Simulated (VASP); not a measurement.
Runs of VASP 6.6.1 on InP. The structure is that of space group F-43m (No. 216), or close to it. The cells are those of the table. 

| cell | gap on the mesh (eV) | pressure (GPa) |
| --- | --- | --- |
| a = 4.010 Å, angles 60.0°, 2 atoms | 1.04 | (c) |
| a = 4.148 Å, angles 60.0°, 2 atoms | 0.50 | (b) |
| a = 4.120 Å, angles 60.0°, 2 atoms | (a) | 0.0 |
| a = 4.093 Å, angles 60.0°, 2 atoms | 0.71 | 1.5 |

Alike in all rows: level LDA; potentials or basis VASP PAW LDA potentials, release 64 (In_d, P); no spin polarisation; k mesh 10 × 10 × 10; cutoff (eV) 500; smearing gaussian 0.01 eV.

Estimate the missing entries.

(a) 0.61; (b) -1.3; (c) 7.0.

Caveats: spin-orbit coupling is left out, which moves the levels of the heavy elements; semilocal functionals underestimate gaps, and a narrow one can read as zero (at least some runs); the cell stands under pressure (at least some runs).

A k mesh can miss the band edges, and the runs leave out spin-orbit coupling on In.

Time and hardware: 4 timed runs behind this (LDA single point; inputs of 2 atoms) took 15 to 32 s of wall time each, on one MPI rank of Intel Xeon (Emerald Rapids) or Intel Xeon 8481C. Launch command: `mpirun -np 1 vasp_std > vasp.out`. The hosts were shared, so the times are rough.
